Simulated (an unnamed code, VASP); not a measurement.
## InP in VASP and in the unnamed code

```xyz
2
Lattice="0.0000 2.7107 2.9305 2.7107 0.0000 2.9305 2.7107 2.7107 0.0000" Properties=species:S:1:pos:R:3 pbc="T T T"
In    0.0000    0.0000    0.0000
P     4.0661    4.0661    4.3957
```

Change from the starting cell: strain -0.0750 x Voigt [1, 1, 0, 0, 0, 0], atoms carried along.

Alike in both runs: task single point; functional r2SCAN; k mesh 8 × 8 × 8; occupations gaussian, width 0.05 eV; no spin polarisation.

|  | VASP | unnamed code |
| --- | --- | --- |
| version | VASP 6.6.1 | unnamed code |
| potentials or method | VASP PAW PBE potentials, release 64 (In_d, P) | scalar-relativistic, plane waves, PAW |
| plane-wave cutoff (eV) | 520 | 500 |
| valence electrons in the cell | 18 | 18 |

VASP gave:

```
gap on the k mesh at the Fermi level (eV)                     : 1.38
least direct gap on the mesh (eV)                             : 1.87
pressure (GPa)                                                : 17.8
traceless stress, the component that is largest in VASP (GPa) : -2.23
```

Problem. Estimate the unnamed code's values.

Solution. gap on the k mesh at the Fermi level (eV): 1.38; least direct gap on the mesh (eV): 1.86; pressure (GPa): 18.0; traceless stress, the component that is largest in VASP (GPa): -2.18.

VASP's potentials were made for PBE, not for r2SCAN.

How long it took:

|  | VASP | unnamed code |
| --- | --- | --- |
| wall time | not given | 12 s |
| run on | 1 core | 1 thread |
| processor | Intel Xeon Platinum 8259CL (Skylake/Cascade Lake) | Arm Neoverse V1 |
| launch command | `mpirun -np 1 vasp_std > vasp.out` | `dft run input.yaml --threads 1 --pin off --max-ram 2560MiB --backend cpu --events-out ev --progress --plain --runs-dir out` |

Each time is that of a single run on a host shared with other jobs, which can slow it. A time includes anything else that the run computed. The unnamed code was a development build. These times show the scale of the cost.
